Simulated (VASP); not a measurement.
# Cd3Te5 (P-62m) in VASP: single point with PBE

Aim: the single point of Cd3Te5 with PBE.

Everything below comes from runs of VASP 6.6.1. Logs are shortened: lines on timing, memory, paths and dates and some standing lists are left out, and cuts for length are marked.

**1. The cell of the first run**

It takes space group P-62m (No. 189, hexagonal). Conventional cell: a = 8.250 Å, b = 8.250 Å, c = 4.415 Å, α = 90.00°, β = 90.00°, γ = 120.00°. Within 4.5 Å of Cd (site symmetry m2m) lie 10 Te at 3.25 to 4.22 Å and 6 Cd at 4.12 to 4.42 Å. Te (site symmetry -6) has 6 Cd at 3.25 Å and 5 Te at 3.44 to 4.42 Å within 4.5 Å. Te (site symmetry m2m) has 4 Te at 2.86 to 3.44 Å and 2 Cd at 3.32 Å within 3.8 Å.

The cell was generated, and may not be a known phase.

**2. Single point, PBE**

INCAR

```
SYSTEM = Cd3Te5
PREC = Accurate
ENCUT = 500
EDIFF = 1E-6
ISMEAR = 0
SIGMA = 0.2
LREAL = .FALSE.
LASPH = .TRUE.
NELM = 120
ALGO = Normal
ISIF = 2
LWAVE = .FALSE.
LCHARG = .FALSE.
GGA = PE
NBANDS = 43
GGA_COMPAT = .FALSE.
```

KPOINTS

```
Automatic mesh
0
G
  3 3 3
  0 0 0
```

POSCAR

```
Cd3Te5
1.0
    8.2495109970      0.0000000000      0.0000000000
   -4.1247554985      7.1442860922      0.0000000000
    0.0000000000      0.0000000000      4.4154155733
Cd Te
3 5
Direct
    0.0000000000      0.4997512520      0.0000000000
    0.5002487480      0.5002487480      0.0000000000
    0.4997512520      0.0000000000      0.0000000000
    0.6666666667      0.3333333333      0.5000000000
    0.3333333333      0.6666666667      0.5000000000
    0.0000000000      0.1998591701      0.5000000000
    0.1998591701      0.0000000000      0.5000000000
    0.8001408299      0.8001408299      0.5000000000
```

Potentials or basis: VASP PAW PBE potentials, release 64 (Cd, Te).

On the command line:

```sh
$ cat potpaw_PBE.64/Cd/POTCAR potpaw_PBE.64/Te/POTCAR > POTCAR
$ mpirun -np 1 vasp_std > vasp.out
```

OUTCAR:

```text
SYSTEM = Cd3Te5
   PREC = Accurate
   ENCUT = 500
   EDIFF = 1E-6
   ISMEAR = 0
   LREAL = .FALSE.
   LASPH = .TRUE.
   NELM = 120
   ISIF = 2
   GGA = PE

 ion  position               nearest neighbor table
   1  0.000  0.500  0.000-   4 3.25   4 3.25   5 3.25   5 3.25   6 3.32   6 3.32
   2  0.500  0.500  0.000-   4 3.25   5 3.25   4 3.25   5 3.25   8 3.32   8 3.32
   3  0.500  0.000  0.000-   5 3.25   5 3.25   4 3.25   4 3.25   7 3.32   7 3.32
   4  0.667  0.333  0.500-   1 3.25   1 3.25   3 3.25   3 3.25   2 3.25   2 3.25   6 3.44   7 3.44
                             8 3.44
   5  0.333  0.667  0.500-   3 3.25   3 3.25   1 3.25   1 3.25   2 3.25   2 3.25   7 3.44   6 3.44
                             8 3.44
   6  0.000  0.200  0.500-   8 2.86   7 2.86   1 3.32   1 3.32   4 3.44   5 3.44
   7  0.200  0.000  0.500-   6 2.86   8 2.86   3 3.32   3 3.32   5 3.44   4 3.44
   8  0.800  0.800  0.500-   6 2.86   7 2.86   2 3.32   2 3.32   4 3.44   5 3.44

  LATTYP: Found a hexagonal cell.
 ALAT       =     8.2495109970
 C/A-ratio  =     0.5352336126

  Lattice vectors:

 A1 = (   8.2495109970,   0.0000000000,   0.0000000000)
 A2 = (  -4.1247554985,   7.1442860922,   0.0000000000)
 A3 = (   0.0000000000,   0.0000000000,   4.4154155733)

Analysis of symmetry for initial positions (statically):
=====================================================================
 Subroutine PRICEL returns:
 Original cell was already a primitive cell.

 Routine SETGRP: Setting up the symmetry group for a
 hexagonal supercell.

 Subroutine GETGRP returns: Found 12 space group operations
 (whereof 12 operations were pure point group operations)
 out of a pool of 24 trial point group operations.

The static configuration has the point symmetry D_3h.

Analysis of symmetry for dynamics (positions and initial velocities):
=====================================================================
 Subroutine PRICEL returns:
 Original cell was already a primitive cell.

 Routine SETGRP: Setting up the symmetry group for a
 hexagonal supercell.

 Subroutine GETGRP returns: Found 12 space group operations
 (whereof 12 operations were pure point group operations)
 out of a pool of 24 trial point group operations.

The dynamic configuration has the point symmetry D_3h.

 Subroutine INISYM returns: Found 12 space group operations
 (whereof 12 operations are pure point group operations),
 and found     1 'primitive' translations

----------------------------------------------------------------------------------------

                                     Primitive cell

  volume of cell :     260.2308

  direct lattice vectors                    reciprocal lattice vectors
     8.249510997  0.000000000  0.000000000     0.121219306  0.069985999  0.000000000
    -4.124755498  7.144286092  0.000000000     0.000000000  0.139971998  0.000000000
     0.000000000  0.000000000  4.415415573     0.000000000  0.000000000  0.226479248

  length of vectors
     8.249510997  8.249510997  4.415415573     0.139971998  0.139971998  0.226479248

  position of ions in fractional coordinates (direct lattice)
     0.000000000  0.499751252  0.000000000
     0.500248748  0.500248748  0.000000000
     0.499751252  0.000000000  0.000000000
     0.666666667  0.333333333  0.500000000
     0.333333333  0.666666667  0.500000000
     0.000000000  0.199859170  0.500000000
     0.199859170  0.000000000  0.500000000
     0.800140830  0.800140830  0.500000000

  ion indices of the primitive-cell ions
   primitive index   ion index
                 1           1
                 2           2
                 3           3
                 4           4
                 5           5
                 6           6
                 7           7
                 8           8

----------------------------------------------------------------------------------------

 KPOINTS: Automatic mesh

Automatic generation of k-mesh.
 Grid dimensions read from file:
 generate k-points for:    3    3    3

 Generating k-lattice:

  Cartesian coordinates                     Fractional coordinates (reciprocal lattice)
     0.040406435  0.023328666  0.000000000     0.333333333  0.000000000  0.000000000
     0.000000000  0.046657333  0.000000000     0.000000000  0.333333333  0.000000000
     0.000000000  0.000000000  0.075493083     0.000000000  0.000000000  0.333333333

  Length of vectors
     0.046657333  0.046657333  0.075493083

  Shift w.r.t. Gamma in fractional coordinates (k-lattice)
     0.000000000  0.000000000  0.000000000

 Subroutine IBZKPT returns following result:
 ===========================================

 Found      6 irreducible k-points:

 Following reciprocal coordinates:
            Coordinates               Weight
  0.000000  0.000000  0.000000      1.000000
  0.333333  0.000000  0.000000      6.000000
  0.333333  0.333333  0.000000      2.000000
  0.000000  0.000000  0.333333      2.000000
  0.333333  0.000000  0.333333     12.000000
  0.333333  0.333333  0.333333      4.000000
   k-points           NKPTS =      6   k-points in BZ     NKDIM =      6   number of bands    NBANDS=     43
   number of dos      NEDOS =    301   number of ions     NIONS =      8
   total plane-waves  NPLWV = 115200
   dimension x,y,z NGX =    60 NGY =   60 NGZ =   32
   dimension x,y,z NGXF=   120 NGYF=  120 NGZF=   64
   ions per type =               3   5
   NGX,Y,Z   is equivalent  to a cutoff of  12.09, 12.09, 12.05 a.u.
   NGXF,Y,Z  is equivalent  to a cutoff of  24.18, 24.18, 24.10 a.u.
 SYSTEM =  Cd3Te5
   PREC   = accura    normal or accurate (medium, high low for compatibility)
   ISTART =      0    job   : 0-new  1-cont  2-samecut
   ICHARG =      2    charge: 1-file 2-atom 10-const
   ISPIN  =      1    spin polarized calculation?
   LNONCOLLINEAR =      F non collinear calculations
   LSORBIT =      F    spin-orbit coupling
   LASPH  =      T    aspherical Exc in radial PAW
   ENCUT  =  500.0 eV  36.75 Ry    6.06 a.u.  15.04 15.04  8.05*2*pi/ulx,y,z
   NELM   =    120;   NELMIN=  2; NELMDL= -5     # of ELM steps
   EDIFF  = 0.1E-05   stopping-criterion for ELM
   LREAL  =      F    real-space projection
[... 7 lines left out ...]
   TEBEG  =    0.0;   TEEND  =   0.0 temperature during run
   PSTRESS=    0.0 pullay stress
   NELECT =      66.0000    total number of electrons
   NUPDOWN=      -1.0000    fix difference up-down
   EMIN   =  10.00;   EMAX   =-10.00  energy-range for DOS
   EFERMI =   0.00;   METHOD = LEGACY
   ISMEAR =     0;   SIGMA  =   0.20  broadening in eV -4-tet -1-fermi 0-gaus
   EFERMI_NEDOS =   21; number of points for ismear=-14 and -15
   IALGO  =     38    algorithm
   IMIX   =      4    mixing-type and parameters
     AMIX     =   0.40;   BMIX     =  1.00
     AMIX_MAG =   1.60;   BMIX_MAG =  1.00
  volume/ion in A,a.u.               =      32.53       219.52
  Fermi-wavevector in a.u.,A,eV,Ry     =   1.036263  1.958253 14.610490  1.073841
  Thomas-Fermi vector in A             =   2.170645
   LORBIT       =      0    0 simple, 1 ext, 2 COOP (PROOUT), +10 PAW based schemes
   GGA     = PE    functional components
   LHFCALC =     F    Hartree Fock is set to
   AEXX    =    0.0000 exact exchange contribution
   IVDW    =     0    specifies the selected vdW correction
   LEPSILON=     F    determine dielectric tensor
   LRPA    =     F    only Hartree local field effects (RPA)
 non-spin polarized calculation
 Gauss-broadening in eV      SIGMA  =   0.20
  energy-cutoff  :      500.00
  volume of cell :      260.23
 maximum number of plane-waves:      6634
   NGX = 31   NGY = 31   NGZ = 17

 number of electron      65.9999979 magnetization

 Free energy of the ion-electron system (eV)
  ---------------------------------------------------
  ext. energy  EPLUGINS =         0.00000000
  ---------------------------------------------------
  free energy    TOTEN  =       -17.18837104 eV

  energy without entropy =      -17.09188782  energy(sigma->0) =      -17.14012943

 E-fermi :   4.1305     XC(G=0):  -9.1236

 val. band max:        4.0212288963   @ k =   0.3333   0.3333   0.0000
 cond. band min:       4.2722033374   @ k =   0.3333   0.0000   0.3333
 fundamental gap:      0.2509744411
 Fermi energy:         4.1305179198

 k-point     1 :       0.0000    0.0000    0.0000
  band No.  band energies     occupation
      1      -9.0917      2.00000
      2      -7.1145      2.00000
      3      -6.8612      2.00000
      4      -6.5224      2.00000
      5      -6.5224      2.00000
      6      -4.3972      2.00000
[... 35 lines left out ...]
     42       7.6111      0.00000
     43       8.1518      0.00000

 k-point     2 :       0.3333    0.0000    0.0000
  band No.  band energies     occupation
      1      -9.0110      2.00000
      2      -7.4610      2.00000
      3      -7.0937      2.00000
      4      -6.3930      2.00000
      5      -6.1057      2.00000
      6      -4.3684      2.00000
[... 35 lines left out ...]
     42       8.2841      0.00000
     43       8.2981      0.00000

 k-point     3 :       0.3333    0.3333    0.0000
  band No.  band energies     occupation
      1      -8.9656      2.00000
      2      -7.4174      2.00000
      3      -7.4174      2.00000
      4      -6.1098      2.00000
      5      -6.1098      2.00000
      6      -4.3282      2.00000
[... 35 lines left out ...]
     42       8.1050      0.00000
     43       8.4809      0.00000

 k-point     4 :       0.0000    0.0000    0.3333
  band No.  band energies     occupation
      1      -8.9537      2.00000
      2      -6.8725      2.00000
      3      -6.8169      2.00000
      4      -6.4177      2.00000
      5      -6.4177      2.00000
      6      -4.3661      2.00000
[... 35 lines left out ...]
     42       8.3609      0.00000
     43       8.3609      0.00000

 k-point     5 :       0.3333    0.0000    0.3333
  band No.  band energies     occupation
      1      -8.8903      2.00000
      2      -7.2384      2.00000
      3      -6.9924      2.00000
      4      -6.2969      2.00000
      5      -5.9555      2.00000
      6      -4.3636      2.00000
[... 35 lines left out ...]
     42       8.4775      0.00000
     43       8.9996      0.00000

 k-point     6 :       0.3333    0.3333    0.3333
  band No.  band energies     occupation
      1      -8.8551      2.00000
      2      -7.2320      2.00000
      3      -7.2320      2.00000
      4      -6.0039      2.00000
      5      -6.0039      2.00000
      6      -4.3342      2.00000
[... 35 lines left out ...]
     42       8.0364      0.00000
     43       8.3935      0.00000

------------------------ aborting loop because EDIFF is reached ----------------------------------------

  FORCE on cell =-STRESS in cart. coord.  units (eV):
  Direction    XX          YY          ZZ          XY          YZ          ZX
  --------------------------------------------------------------------------------------
  -------------------------------------------------------------------------------------
  Total        0.0987393      0.0987393      0.3121124      0.0000000      0.0000000      0.0000000
  in kB        0.6079136      0.6079136      1.9215999      0.0000000      0.0000000      0.0000000
  external PRESSURE =       1.0458090 kB  Pullay stress =       0.0000000 kB

 VOLUME and BASIS-vectors are now :
 -----------------------------------------------------------------------------
  energy-cutoff  :      500.00
  volume of cell :      260.23
      direct lattice vectors                 reciprocal lattice vectors
     8.249510997  0.000000000  0.000000000     0.121219306  0.069985999  0.000000000
    -4.124755498  7.144286092  0.000000000     0.000000000  0.139971998  0.000000000
     0.000000000  0.000000000  4.415415573     0.000000000  0.000000000  0.226479248

 POSITION                                       TOTAL-FORCE (eV/Angst)
 -----------------------------------------------------------------------------------
     -2.06135      3.57037      0.00000         0.033059     -0.057259     -0.000000
      2.06340      3.57392      0.00000         0.033059      0.057259      0.000000
      4.12270      0.00000      0.00000        -0.066117      0.000000      0.000000
      4.12476      2.38143      2.20771         0.000000      0.000000     -0.000000
     -0.00000      4.76286      2.20771         0.000000      0.000000     -0.000000
     -0.82437      1.42785      2.20771        -0.039923      0.069149      0.000000
      1.64874      0.00000      2.20771         0.079847      0.000000     -0.000000
      3.30039      5.71644      2.20771        -0.039923     -0.069149     -0.000000
 -----------------------------------------------------------------------------------
    total drift:                               -0.000000     -0.000001      0.000000

  FREE ENERGIE OF THE ION-ELECTRON SYSTEM (eV)
  ---------------------------------------------------
  free  energy   TOTEN  =       -17.1883710420 eV

  energy  without entropy=      -17.0918878248  energy(sigma->0) =      -17.14012943
```

It took 51 s on 1 thread of Intel Xeon 8481C, shared host; peak memory 0.34 GiB.

What came out:

| Property | Result |
| --- | --- |
| Free energy | -17.1884 eV |
| Pressure | 0.1 GPa |
| Largest force | 0.080 eV/Å |
| Band gap on the k mesh | zero (bands 33 and 34 overlap by 0.57 eV) |

Forces in eV/Å, atoms in the order of the input:
```
Cd   0.033 -0.057  0.000
Cd   0.033  0.057  0.000
Cd  -0.066  0.000  0.000
Te   0.000  0.000  0.000
Te   0.000  0.000  0.000
Te  -0.040  0.069  0.000
Te   0.080  0.000  0.000
Te  -0.040 -0.069  0.000
```

Caveat: the k points lie up to 0.47 Å⁻¹ apart, too coarse for converged energies and pressures of a metal; semilocal functionals underestimate gaps, and a narrow one can read as zero; spin-orbit coupling is left out, which moves the levels of the heavy elements.

The gap in the log of VASP goes by the Fermi energy; the results here count the filled bands.